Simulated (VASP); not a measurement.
# BN (zinc blende type) in VASP: settings compared, part 2 of 2

VASP 6.6.1. Earlier steps stand in the parts before.

### 4 Single point, r2SCAN

POSCAR

```
BN
1.0
    0.0000000000      1.8150000000      1.8150000000
    1.8150000000      0.0000000000      1.8150000000
    1.8150000000      1.8150000000      0.0000000000
B N
1 1
Direct
    0.0000000000      0.0000000000      0.0000000000
    0.2500000000      0.2500000000      0.2500000000
```

INCAR.step1

```
PREC = Accurate
ENCUT = 660
ISMEAR = -1
SIGMA = 0.02
LREAL = F
LASPH = T
NELM = 120
NBANDS = 11
GGA = PE
ALGO = Normal
EDIFF = 1E-5
LWAVE = T
LCHARG = F
GGA_COMPAT = F
```

INCAR.step2

```
PREC = Accurate
ENCUT = 660
EDIFF = 1E-6
ISMEAR = -1
SIGMA = 0.02
LREAL = F
LASPH = T
NELM = 120
ALGO = Normal
ISIF = 2
LWAVE = F
LCHARG = T
METAGGA = R2SCAN
LMIXTAU = T
LELF = T
LVHAR = T
NBANDS = 11
ISTART = 1
GGA_COMPAT = F
```

KPOINTS

```
regular mesh
0
Gamma
  6 6 6
```

Potentials or basis: VASP PAW PBE potentials, release 64 (B, N).

Launch:

```sh
> cat potpaw_PBE.64/B/POTCAR potpaw_PBE.64/N/POTCAR > POTCAR
> cp INCAR.step1 INCAR
> mpirun -np 1 vasp_std > vasp.out
> cp INCAR.step2 INCAR
> mpirun -np 1 vasp_std > vasp.out
```

OUTCAR:

```text
PREC = Accurate
   ENCUT = 660
   EDIFF = 1E-6
   ISMEAR = -1
   LREAL = F
   LASPH = T
   NELM = 120
   ISIF = 2
   METAGGA = R2SCAN
   ISTART = 1

 ion  position               nearest neighbor table
   1  0.000  0.000  0.000-   2 1.57   2 1.57   2 1.57   2 1.57
   2  0.250  0.250  0.250-   1 1.57   1 1.57   1 1.57   1 1.57

  LATTYP: Found a face centered cubic cell.
 ALAT       =     3.6300000000

  Lattice vectors:

 A1 = (   0.0000000000,   1.8150000000,   1.8150000000)
 A2 = (   1.8150000000,   0.0000000000,   1.8150000000)
 A3 = (   1.8150000000,   1.8150000000,   0.0000000000)

Analysis of symmetry for initial positions (statically):
=====================================================================
 Subroutine PRICEL returns:
 Original cell was already a primitive cell.

 Routine SETGRP: Setting up the symmetry group for a
 face centered cubic supercell.

 Subroutine GETGRP returns: Found 24 space group operations
 (whereof 24 operations were pure point group operations)
 out of a pool of 48 trial point group operations.

The static configuration has the point symmetry T_d .

Analysis of symmetry for dynamics (positions and initial velocities):
=====================================================================
 Subroutine PRICEL returns:
 Original cell was already a primitive cell.

 Routine SETGRP: Setting up the symmetry group for a
 face centered cubic supercell.

 Subroutine GETGRP returns: Found 24 space group operations
 (whereof 24 operations were pure point group operations)
 out of a pool of 48 trial point group operations.

The dynamic configuration has the point symmetry T_d .

 Subroutine INISYM returns: Found 24 space group operations
 (whereof 24 operations are pure point group operations),
 and found     1 'primitive' translations

----------------------------------------------------------------------------------------

                                     Primitive cell

  volume of cell :      11.9580

  direct lattice vectors                    reciprocal lattice vectors
     0.000000000  1.815000000  1.815000000    -0.275482094  0.275482094  0.275482094
     1.815000000  0.000000000  1.815000000     0.275482094 -0.275482094  0.275482094
     1.815000000  1.815000000  0.000000000     0.275482094  0.275482094 -0.275482094

  length of vectors
     2.566797616  2.566797616  2.566797616     0.477148983  0.477148983  0.477148983

  position of ions in fractional coordinates (direct lattice)
     0.000000000  0.000000000  0.000000000
     0.250000000  0.250000000  0.250000000

  ion indices of the primitive-cell ions
   primitive index   ion index
                 1           1
                 2           2

----------------------------------------------------------------------------------------

 KPOINTS: regular mesh

Automatic generation of k-mesh.
 Grid dimensions read from file:
 generate k-points for:    6    6    6

 Generating k-lattice:

  Cartesian coordinates                     Fractional coordinates (reciprocal lattice)
    -0.045913682  0.045913682  0.045913682     0.166666667  0.000000000  0.000000000
     0.045913682 -0.045913682  0.045913682     0.000000000  0.166666667  0.000000000
     0.045913682  0.045913682 -0.045913682     0.000000000  0.000000000  0.166666667

  Length of vectors
     0.079524830  0.079524830  0.079524830

  Shift w.r.t. Gamma in fractional coordinates (k-lattice)
     0.000000000  0.000000000  0.000000000

 Subroutine IBZKPT returns following result:
 ===========================================

 Found     16 irreducible k-points:

 Following reciprocal coordinates:
            Coordinates               Weight
  0.000000  0.000000  0.000000      1.000000
  0.166667  0.000000  0.000000      8.000000
  0.333333  0.000000  0.000000      8.000000
  0.500000  0.000000  0.000000      4.000000
  0.166667  0.166667  0.000000      6.000000
  0.333333  0.166667  0.000000     24.000000
[... 8 lines left out ...]
 -0.333333  0.333333  0.166667     24.000000
 -0.333333  0.500000  0.166667     12.000000
   k-points           NKPTS =     16   k-points in BZ     NKDIM =     16   number of bands    NBANDS=     11
   number of dos      NEDOS =    301   number of ions     NIONS =      2
   total plane-waves  NPLWV =  13824
   dimension x,y,z NGX =    24 NGY =   24 NGZ =   24
   dimension x,y,z NGXF=    48 NGYF=   48 NGZF=   48
   ions per type =               1   1
   NGX,Y,Z   is equivalent  to a cutoff of  15.54, 15.54, 15.54 a.u.
   NGXF,Y,Z  is equivalent  to a cutoff of  31.09, 31.09, 31.09 a.u.
 SYSTEM =  unknown system
   PREC   = accura    normal or accurate (medium, high low for compatibility)
   ISTART =      1    job   : 0-new  1-cont  2-samecut
   ICHARG =      0    charge: 1-file 2-atom 10-const
   ISPIN  =      1    spin polarized calculation?
   LNONCOLLINEAR =      F non collinear calculations
   LSORBIT =      F    spin-orbit coupling
   LASPH  =      T    aspherical Exc in radial PAW
   ENCUT  =  660.0 eV  48.51 Ry    6.96 a.u.   5.38  5.38  5.38*2*pi/ulx,y,z
   NELM   =    120;   NELMIN=  2; NELMDL=  0     # of ELM steps
   EDIFF  = 0.1E-05   stopping-criterion for ELM
   LREAL  =      F    real-space projection
   EDIFFG = 0.1E-04   stopping-criterion for IOM
   NSW    =      0    number of steps for IOM
   IBRION =     -1    ionic relax: 0-MD 1-quasi-New 2-CG
   NFREE  =      0    steps in history (QN), initial steepest desc. (CG)
   ISIF   =      2    stress and relaxation
   ISYM   =      2    0-nonsym 1-usesym 2-fastsym
   POTIM  = 0.5000    time-step for ionic-motion
   TEBEG  =    0.0;   TEEND  =   0.0 temperature during run
   PSTRESS=    0.0 pullay stress
   NELECT =       8.0000    total number of electrons
   NUPDOWN=      -1.0000    fix difference up-down
   EMIN   =  10.00;   EMAX   =-10.00  energy-range for DOS
   EFERMI =   0.00;   METHOD = LEGACY
   ISMEAR =    -1;   SIGMA  =   0.02  broadening in eV -4-tet -1-fermi 0-gaus
   EFERMI_NEDOS =   21; number of points for ismear=-14 and -15
   IALGO  =     38    algorithm
   IMIX   =      4    mixing-type and parameters
     AMIX     =   0.40;   BMIX     =  1.00
     AMIX_MAG =   1.60;   BMIX_MAG =  1.00
  volume/ion in A,a.u.               =       5.98        40.35
  Fermi-wavevector in a.u.,A,eV,Ry     =   1.431808  2.705725 27.892963  2.050075
  Thomas-Fermi vector in A             =   2.551504
   LORBIT       =      0    0 simple, 1 ext, 2 COOP (PROOUT), +10 PAW based schemes
   METAGGA = R2SCAN    functional components
   LHFCALC =     F    Hartree Fock is set to
   AEXX    =    0.0000 exact exchange contribution
   IVDW    =     0    specifies the selected vdW correction
   LEPSILON=     F    determine dielectric tensor
   LRPA    =     F    only Hartree local field effects (RPA)
 non-spin polarized calculation
  energy-cutoff  :      660.00
  volume of cell :       11.96
 maximum number of plane-waves:       471
 NGX is ok and might be reduce to    24

 number of electron       8.0000000 magnetization

 Free energy of the ion-electron system (eV)
  ---------------------------------------------------
  ext. energy  EPLUGINS =         0.00000000
  ---------------------------------------------------
  free energy    TOTEN  =       -19.16854995 eV

  energy without entropy =      -19.16854995  energy(sigma->0) =      -19.16854995

 E-fermi :   7.6264     XC(G=0): -13.5793

 val. band max:        7.0921921314   @ k =   0.0000   0.0000   0.0000
 cond. band min:      12.0515535417   @ k =   0.5000   0.5000   0.0000
 fundamental gap:      4.9593614102
 Fermi energy:         7.6264035922

 k-point     1 :       0.0000    0.0000    0.0000
  band No.  band energies     occupation
      1     -14.0559      2.00000
      2       7.0922      2.00000
      3       7.0922      2.00000
      4       7.0922      2.00000
      5      16.5556      0.00000
      6      16.5556      0.00000
      7      16.5556      0.00000
      8      17.9423      0.00000
      9      32.9783      0.00000
     10      35.6787      0.00000
     11      35.6787      0.00000
[... 197 lines left out ...]
 k-point    16 :      -0.3333    0.5000    0.1667
  band No.  band energies     occupation
      1      -8.2104      2.00000
      2      -1.4009      2.00000
      3       0.7295      2.00000
      4       0.8429      2.00000
      5      15.4550      0.00000
      6      19.7492      0.00000
      7      23.0865      0.00000
      8      24.8514      0.00000
      9      27.8253      0.00000
     10      34.2390      0.00000
     11      38.5488      0.00000

------------------------ aborting loop because EDIFF is reached ----------------------------------------

  FORCE on cell =-STRESS in cart. coord.  units (eV):
  Direction    XX          YY          ZZ          XY          YZ          ZX
  --------------------------------------------------------------------------------------
  -------------------------------------------------------------------------------------
  Total       -0.3900834     -0.3900834     -0.3900834      0.0000000      0.0000000      0.0000000
  in kB      -52.2646652    -52.2646652    -52.2646652      0.0000000      0.0000000      0.0000000
  external PRESSURE =     -52.2646652 kB  Pullay stress =       0.0000000 kB

 VOLUME and BASIS-vectors are now :
 -----------------------------------------------------------------------------
  energy-cutoff  :      660.00
  volume of cell :       11.96
      direct lattice vectors                 reciprocal lattice vectors
     0.000000000  1.815000000  1.815000000    -0.275482094  0.275482094  0.275482094
     1.815000000  0.000000000  1.815000000     0.275482094 -0.275482094  0.275482094
     1.815000000  1.815000000  0.000000000     0.275482094  0.275482094 -0.275482094

 POSITION                                       TOTAL-FORCE (eV/Angst)
 -----------------------------------------------------------------------------------
      0.00000      0.00000      0.00000         0.000000      0.000000      0.000000
      0.90750      0.90750      0.90750        -0.000000     -0.000000     -0.000000
 -----------------------------------------------------------------------------------
    total drift:                                0.000000      0.000000      0.000000

  FREE ENERGIE OF THE ION-ELECTRON SYSTEM (eV)
  ---------------------------------------------------
  free  energy   TOTEN  =       -19.1685499479 eV

  energy  without entropy=      -19.1685499479  energy(sigma->0) =      -19.16854995
```

OSZICAR.step1:

```text
N       E                     dE             d eps       ncg     rms          rms(c)
DAV:   1     0.206277133976E+02    0.20628E+02   -0.56165E+03   352   0.868E+02
DAV:   2    -0.174672653411E+02   -0.38095E+02   -0.36413E+02   415   0.207E+02
DAV:   3    -0.184011318169E+02   -0.93387E+00   -0.92871E+00   415   0.261E+01
DAV:   4    -0.184030775909E+02   -0.19458E-02   -0.19456E-02   394   0.130E+00
DAV:   5    -0.184030792758E+02   -0.16849E-05   -0.16849E-05   409   0.413E-02    0.661E+00
DAV:   6    -0.175350938528E+02    0.86799E+00   -0.29887E+00   433   0.109E+01    0.319E+00
DAV:   7    -0.174667216708E+02    0.68372E-01   -0.90594E-02   397   0.258E+00    0.188E+00
DAV:   8    -0.174527536799E+02    0.13968E-01   -0.35600E-02   391   0.139E+00    0.187E-01
DAV:   9    -0.174529454762E+02   -0.19180E-03   -0.86473E-04   358   0.259E-01    0.806E-02
DAV:  10    -0.174530326498E+02   -0.87174E-04   -0.11882E-04   385   0.102E-01    0.154E-02
DAV:  11    -0.174530377444E+02   -0.50947E-05   -0.78583E-06   367   0.243E-02
   1 F= -.17453038E+02 E0= -.17453038E+02  d E =-.168522E-10
```

Wall time 14 s (1 thread of Intel Xeon 8481C, shared host); peak memory 0.13 GiB.

What came out:

| Item | Value |
| --- | --- |
| Free energy | -19.1685 eV |
| Pressure | -5.2 GPa |
| Band gap on the k mesh | 4.96 eV (least direct gap 9.46 eV) |

Levels at points of the mesh, in eV from the valence-band top:
```
           k point  band 1  band 2  band 3  band 4  band 5  band 6  band 7  band 8
(0.00, 0.00, 0.00)  -21.15    0.00    0.00    0.00    9.46    9.46    9.46   10.85
(0.50, 0.00, 0.00)  -16.91  -10.97   -1.99   -1.99   10.62   11.40   11.40   16.26
(0.50, 0.50, 0.00)  -15.51   -9.24   -5.04   -5.04    4.96    9.74   19.06   19.06
```

Caveat: the k points lie up to 0.50 Å⁻¹ apart; the PAW data sets were made with another functional, which shifts forces and pressure a little. A k mesh can miss the band edges.

### 5 Overview

| level | cell | k mesh | cutoff (eV) | smearing | grid for exact exchange (PRECFOCK) | share of exact exchange | screening parameter | gap on the mesh (eV) | pressure (GPa) |
| --- | --- | --- | --- | --- | --- | --- | --- | --- | --- |
| PBE | as given, atomic positions A | 8 × 8 × 8 | 600 | fermi-dirac 0.1 eV | - | - | - | 4.27 | -1.5 |
| HSE06 | as given, atomic positions B | 4 × 4 × 4 | 520 | fermi-dirac 0.02 eV | Normal | 0.25 | 0.2079 1/Å | 5.78 | -9.9 |
| r2SCAN | as given, atomic positions B | 6 × 6 × 6 | 660 | fermi-dirac 0.02 eV | - | - | - | 4.96 | -5.2 |

Alike in all rows: task single point; potentials or basis VASP PAW PBE potentials, release 64 (B, N); no spin polarisation.

Caveats: some runs use coarse meshes; the PAW data sets were made with another functional, which shifts forces and pressure a little (at least some runs).

Total energies depend on the potentials used, so only differences within one code and one set of settings carry meaning.
